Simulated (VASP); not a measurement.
# RbCdCO3F (P-6m2) in VASP: single point with PBEsol

Aim: the single point of RbCdCO3F with PBEsol.

All numbers are computed with VASP 6.6.1; they aren't measurements. Logs are shortened: lines on timing, memory, paths and dates and some standing lists are left out, and cuts for length are marked.

### Step 1. The cell of the first run

Symmetry: P-6m2, No. 187, hexagonal system. The conventional cell has a = 5.077 Å, b = 5.077 Å, c = 4.543 Å, α = 90.00°, β = 90.00°, γ = 120.00°. Rb (site symmetry -6m2) has 6 O at 2.80 Å and 3 F at 2.93 Å and 6 Cd at 3.71 Å and 6 C at 3.71 Å within 3.8 Å. Within 3.0 Å of Cd (site symmetry -6m2) lie 2 F at 2.27 Å and 6 O at 2.54 Å and 3 C at 2.93 Å. C (site symmetry -6m2) has 3 O at 1.29 Å within 1.7 Å. O (site symmetry mm2) has 1 C at 1.29 Å within 1.7 Å. F (site symmetry -6m2) has 2 Cd at 2.27 Å and 3 Rb at 2.93 Å within 3.0 Å.

### Step 2. Single point, PBEsol

File INCAR:

```
ALGO = Normal ; EDIFF = 1E-6
ENCUT = 700 ; GGA = PS
GGA_COMPAT = False ; ISIF = 2
ISMEAR = 0 ; LASPH = True
LCHARG = False ; LREAL = False
LWAVE = False ; NBANDS = 38
NELM = 120 ; PREC = Accurate
SIGMA = 0.02
```

File KPOINTS:

```
k-points
0
Gamma
  6 6 6
```

File POSCAR:

```
RbCdCO3F
1.0
    5.0767694670      0.0000000000      0.0000000000
   -2.5383847335      4.3966113275      0.0000000000
    0.0000000000      0.0000000000      4.5434052070
Rb Cd C O F
1 1 1 3 1
Direct
    0.0000000000      0.0000000000      0.0000000000
    0.6666666667      0.3333333333      0.5000000000
    0.3333333333      0.6666666667      0.5000000000
    0.1870415634      0.3740831268      0.5000000000
    0.1870415634      0.8129584366      0.5000000000
    0.6259168732      0.8129584366      0.5000000000
    0.6666666667      0.3333333333      0.0000000000
```

Potentials or basis: VASP PAW PBE potentials, release 64 (Rb_sv, Cd_sv_GW, C, O, F).

Started as:

```bash
> cat potpaw_PBE.64/Rb_sv/POTCAR potpaw_PBE.64/Cd_sv_GW/POTCAR potpaw_PBE.64/C/POTCAR potpaw_PBE.64/O/POTCAR potpaw_PBE.64/F/POTCAR > POTCAR
> mpirun -np 1 vasp_std > vasp.out
```

OUTCAR:

```text
EDIFF = 1E-6
   ENCUT = 700
   GGA = PS
   ISIF = 2
   ISMEAR = 0
   LASPH = True
   LREAL = False
   NELM = 120
   PREC = Accurate

 ion  position               nearest neighbor table
   1  0.000  0.000  0.000-   4 2.80   4 2.80   6 2.80   5 2.80   5 2.80   6 2.80   7 2.93   7 2.93
                             7 2.93   2 3.71   3 3.71   2 3.71   3 3.71   3 3.71   2 3.71   3 3.71
   2  0.667  0.333  0.500-   7 2.27   7 2.27   1 3.71   1 3.71   1 3.71   1 3.71   1 3.71   1 3.71

   3  0.333  0.667  0.500-   5 1.29   4 1.29   6 1.29   1 3.71   1 3.71   1 3.71   1 3.71   1 3.71
                             1 3.71
   4  0.187  0.374  0.500-   3 1.29   1 2.80   1 2.80
   5  0.187  0.813  0.500-   3 1.29   1 2.80   1 2.80
   6  0.626  0.813  0.500-   3 1.29   1 2.80   1 2.80
   7  0.667  0.333  0.000-   2 2.27   2 2.27   1 2.93   1 2.93   1 2.93

  LATTYP: Found a hexagonal cell.
 ALAT       =     5.0767694670
 C/A-ratio  =     0.8949402246

  Lattice vectors:

 A1 = (   5.0767694670,   0.0000000000,   0.0000000000)
 A2 = (  -2.5383847335,   4.3966113275,   0.0000000000)
 A3 = (   0.0000000000,   0.0000000000,   4.5434052070)

Analysis of symmetry for initial positions (statically):
=====================================================================
 Subroutine PRICEL returns:
 Original cell was already a primitive cell.

 Routine SETGRP: Setting up the symmetry group for a
 hexagonal supercell.

 Subroutine GETGRP returns: Found 12 space group operations
 (whereof 12 operations were pure point group operations)
 out of a pool of 24 trial point group operations.

The static configuration has the point symmetry D_3h.

Analysis of symmetry for dynamics (positions and initial velocities):
=====================================================================
 Subroutine PRICEL returns:
 Original cell was already a primitive cell.

 Routine SETGRP: Setting up the symmetry group for a
 hexagonal supercell.

 Subroutine GETGRP returns: Found 12 space group operations
 (whereof 12 operations were pure point group operations)
 out of a pool of 24 trial point group operations.

The dynamic configuration has the point symmetry D_3h.

 Subroutine INISYM returns: Found 12 space group operations
 (whereof 12 operations are pure point group operations),
 and found     1 'primitive' translations

----------------------------------------------------------------------------------------

                                     Primitive cell

  volume of cell :     101.4114

  direct lattice vectors                    reciprocal lattice vectors
     5.076769467  0.000000000  0.000000000     0.196975657  0.113723948  0.000000000
    -2.538384734  4.396611327  0.000000000     0.000000000  0.227447897  0.000000000
     0.000000000  0.000000000  4.543405207     0.000000000  0.000000000  0.220099233

  length of vectors
     5.076769467  5.076769467  4.543405207     0.227447897  0.227447897  0.220099233

  position of ions in fractional coordinates (direct lattice)
     0.000000000  0.000000000  0.000000000
     0.666666667  0.333333333  0.500000000
     0.333333333  0.666666667  0.500000000
     0.187041563  0.374083127  0.500000000
     0.187041563  0.812958437  0.500000000
     0.625916873  0.812958437  0.500000000
     0.666666667  0.333333333  0.000000000

  ion indices of the primitive-cell ions
   primitive index   ion index
                 1           1
                 2           2
                 3           3
                 4           4
                 5           5
                 6           6
                 7           7

----------------------------------------------------------------------------------------

 KPOINTS: k-points

Automatic generation of k-mesh.
 Grid dimensions read from file:
 generate k-points for:    6    6    6

 Generating k-lattice:

  Cartesian coordinates                     Fractional coordinates (reciprocal lattice)
     0.032829276  0.018953991  0.000000000     0.166666667  0.000000000  0.000000000
     0.000000000  0.037907983  0.000000000     0.000000000  0.166666667  0.000000000
     0.000000000  0.000000000  0.036683205     0.000000000  0.000000000  0.166666667

  Length of vectors
     0.037907983  0.037907983  0.036683205

  Shift w.r.t. Gamma in fractional coordinates (k-lattice)
     0.000000000  0.000000000  0.000000000

 Subroutine IBZKPT returns following result:
 ===========================================

 Found     28 irreducible k-points:

 Following reciprocal coordinates:
            Coordinates               Weight
  0.000000  0.000000  0.000000      1.000000
  0.166667 -0.000000  0.000000      6.000000
  0.333333 -0.000000  0.000000      6.000000
  0.500000 -0.000000  0.000000      3.000000
  0.166667  0.166667  0.000000      6.000000
  0.333333  0.166667  0.000000     12.000000
[... 16 lines left out ...]
  0.166667 -0.000000  0.500000      6.000000
  0.333333 -0.000000  0.500000      6.000000
 [... further k-points ...]
   k-points           NKPTS =     28   k-points in BZ     NKDIM =     28   number of bands    NBANDS=     38
   number of dos      NEDOS =    301   number of ions     NIONS =      7
   total plane-waves  NPLWV =  92160
   dimension x,y,z NGX =    48 NGY =   48 NGZ =   40
   dimension x,y,z NGXF=    96 NGYF=   96 NGZF=   80
   ions per type =               1   1   1   3   1
   NGX,Y,Z   is equivalent  to a cutoff of  15.72, 15.72, 14.64 a.u.
   NGXF,Y,Z  is equivalent  to a cutoff of  31.44, 31.44, 29.27 a.u.
 SYSTEM =  unknown system
   PREC   = accura    normal or accurate (medium, high low for compatibility)
   ISTART =      0    job   : 0-new  1-cont  2-samecut
   ICHARG =      2    charge: 1-file 2-atom 10-const
   ISPIN  =      1    spin polarized calculation?
   LNONCOLLINEAR =      F non collinear calculations
   LSORBIT =      F    spin-orbit coupling
   LASPH  =      T    aspherical Exc in radial PAW
   ENCUT  =  700.0 eV  51.45 Ry    7.17 a.u.  10.95 10.95  9.80*2*pi/ulx,y,z
   NELM   =    120;   NELMIN=  2; NELMDL= -5     # of ELM steps
   EDIFF  = 0.1E-05   stopping-criterion for ELM
   LREAL  =      F    real-space projection
   EDIFFG = 0.1E-04   stopping-criterion for IOM
   NSW    =      0    number of steps for IOM
   IBRION =     -1    ionic relax: 0-MD 1-quasi-New 2-CG
   NFREE  =      0    steps in history (QN), initial steepest desc. (CG)
   ISIF   =      2    stress and relaxation
   ISYM   =      2    0-nonsym 1-usesym 2-fastsym
   POTIM  = 0.5000    time-step for ionic-motion
   TEBEG  =    0.0;   TEEND  =   0.0 temperature during run
   PSTRESS=    0.0 pullay stress
   NELECT =      58.0000    total number of electrons
   NUPDOWN=      -1.0000    fix difference up-down
   EMIN   =  10.00;   EMAX   =-10.00  energy-range for DOS
   EFERMI =   0.00;   METHOD = LEGACY
   ISMEAR =     0;   SIGMA  =   0.02  broadening in eV -4-tet -1-fermi 0-gaus
   EFERMI_NEDOS =   21; number of points for ismear=-14 and -15
   IALGO  =     38    algorithm
   IMIX   =      4    mixing-type and parameters
     AMIX     =   0.40;   BMIX     =  1.00
     AMIX_MAG =   1.60;   BMIX_MAG =  1.00
  volume/ion in A,a.u.               =      14.49        97.77
  Fermi-wavevector in a.u.,A,eV,Ry     =   1.358903  2.567955 25.124759  1.846618
  Thomas-Fermi vector in A             =   2.485697
   LORBIT       =      0    0 simple, 1 ext, 2 COOP (PROOUT), +10 PAW based schemes
   GGA     = PS    functional components
   LHFCALC =     F    Hartree Fock is set to
   AEXX    =    0.0000 exact exchange contribution
   IVDW    =     0    specifies the selected vdW correction
   LEPSILON=     F    determine dielectric tensor
   LRPA    =     F    only Hartree local field effects (RPA)
 non-spin polarized calculation
 Gauss-broadening in eV      SIGMA  =   0.02
  energy-cutoff  :      700.00
  volume of cell :      101.41
 maximum number of plane-waves:      4288
 NGX is ok and might be reduce to    48
   NGX = 21   NGY = 21   NGZ = 19

 number of electron      57.9999989 magnetization

 Free energy of the ion-electron system (eV)
  ---------------------------------------------------
  ext. energy  EPLUGINS =         0.00000000
  ---------------------------------------------------
  free energy    TOTEN  =       -41.66655110 eV

  energy without entropy =      -41.66655110  energy(sigma->0) =      -41.66655110

 E-fermi :   0.9520     XC(G=0):  -9.7706

 val. band max:        0.8359844149   @ k =   0.0000   0.0000   0.5000
 cond. band min:       2.5394299944   @ k =   0.0000   0.0000   0.0000
 fundamental gap:      1.7034455795
 Fermi energy:         0.9519816737

 k-point     1 :       0.0000    0.0000    0.0000
  band No.  band energies     occupation
      1     -99.6093      2.00000
      2     -60.7244      2.00000
      3     -60.7224      2.00000
      4     -60.7224      2.00000
      5     -23.1167      2.00000
      6     -21.0227      2.00000
[... 30 lines left out ...]
     37      11.3682      0.00000
     38      11.5980      0.00000

 k-point     2 :       0.1667   -0.0000    0.0000
  band No.  band energies     occupation
      1     -99.6093      2.00000
      2     -60.7244      2.00000
      3     -60.7224      2.00000
      4     -60.7224      2.00000
      5     -23.1087      2.00000
      6     -21.0162      2.00000
[... 30 lines left out ...]
     37      11.4037      0.00000
     38      11.5355      0.00000

 k-point     3 :       0.3333   -0.0000    0.0000
  band No.  band energies     occupation
      1     -99.6093      2.00000
      2     -60.7244      2.00000
      3     -60.7224      2.00000
      4     -60.7224      2.00000
      5     -23.0929      2.00000
      6     -21.0020      2.00000
[... 30 lines left out ...]
     37      11.1882      0.00000
[... 781 lines left out ...]
 k-point    23 :       0.1667   -0.0000    0.5000
  band No.  band energies     occupation
      1     -99.6093      2.00000
      2     -60.7245      2.00000
      3     -60.7224      2.00000
      4     -60.7224      2.00000
      5     -23.0738      2.00000
      6     -21.0431      2.00000
[... 30 lines left out ...]
     37      11.0876      0.00000
     38      12.3951      0.00000

 k-point    24 :       0.3333   -0.0000    0.5000
  band No.  band energies     occupation
      1     -99.6093      2.00000
      2     -60.7245      2.00000
      3     -60.7224      2.00000
      4     -60.7224      2.00000
      5     -23.0655      2.00000
      6     -21.0083      2.00000
[... 30 lines left out ...]
     37      11.2646      0.00000
     38      12.0990      0.00000

 [... further k-points ...]

------------------------ aborting loop because EDIFF is reached ----------------------------------------

  FORCE on cell =-STRESS in cart. coord.  units (eV):
  Direction    XX          YY          ZZ          XY          YZ          ZX
  --------------------------------------------------------------------------------------
  -------------------------------------------------------------------------------------
  Total        0.4330136      0.4330136     -0.1269981      0.0000000     -0.0000000      0.0000000
  in kB        6.8410875      6.8410875     -2.0064145      0.0000000     -0.0000000      0.0000000
  external PRESSURE =       3.8919202 kB  Pullay stress =       0.0000000 kB

 VOLUME and BASIS-vectors are now :
 -----------------------------------------------------------------------------
  energy-cutoff  :      700.00
  volume of cell :      101.41
      direct lattice vectors                 reciprocal lattice vectors
     5.076769467  0.000000000  0.000000000     0.196975657  0.113723948  0.000000000
    -2.538384734  4.396611327  0.000000000     0.000000000  0.227447897  0.000000000
     0.000000000  0.000000000  4.543405207     0.000000000  0.000000000  0.220099233

 POSITION                                       TOTAL-FORCE (eV/Angst)
 -----------------------------------------------------------------------------------
      0.00000      0.00000      0.00000        -0.000000      0.000000      0.000000
      2.53838      1.46554      2.27170        -0.000000      0.000000      0.000000
     -0.00000      2.93107      2.27170        -0.000000      0.000000      0.000000
      0.00000      1.64470      2.27170        -0.000000     -0.297325      0.000000
     -1.11403      3.57426      2.27170        -0.257491      0.148662     -0.000000
      1.11403      3.57426      2.27170         0.257491      0.148662     -0.000000
      2.53838      1.46554      0.00000        -0.000000      0.000000      0.000000
 -----------------------------------------------------------------------------------
    total drift:                               -0.000002      0.000001      0.000000

  FREE ENERGIE OF THE ION-ELECTRON SYSTEM (eV)
  ---------------------------------------------------
  free  energy   TOTEN  =       -41.6665511022 eV

  energy  without entropy=      -41.6665511022  energy(sigma->0) =      -41.66655110
```

It took 3.4 min on 1 thread of Intel Xeon Platinum 8259CL at 2.50GHz (Skylake/Cascade Lake), shared host; peak memory 0.43 GiB.

What came out:

```yaml
Free_energy: -41.6666 eV
Pressure: 0.4 GPa
Largest_force: 0.297 eV/Å
Band_gap_on_the_k_mesh: 1.70 eV
```

Forces in eV/Å, atoms in the order of the input:
```
Rb   0.000  0.000  0.000
Cd   0.000  0.000  0.000
C    0.000  0.000  0.000
O    0.000 -0.297  0.000
O   -0.257  0.149  0.000
O    0.257  0.149  0.000
F    0.000  0.000  0.000
```

Levels at points of the mesh, in eV from the valence-band top:
| k point | band 27 | band 28 | band 29 | band 30 | band 31 | band 32 |
| --- | --- | --- | --- | --- | --- | --- |
| (0.00, 0.00, 0.00) | -1.52 | -1.52 | 0.00 | 1.70 | 6.06 | 6.33 |
| (0.50, 0.00, 0.00) | -1.50 | -1.21 | -0.12 | 4.00 | 5.90 | 6.15 |
| (0.00, 0.00, 0.50) | -1.26 | -1.26 | 0.00 | 3.83 | 5.24 | 6.21 |
| (0.50, 0.00, 0.50) | -1.38 | -1.26 | -0.12 | 5.31 | 6.06 | 6.84 |

Caveat: the PAW data sets were made with another functional, which shifts forces and pressure a little. A k mesh can miss the band edges.
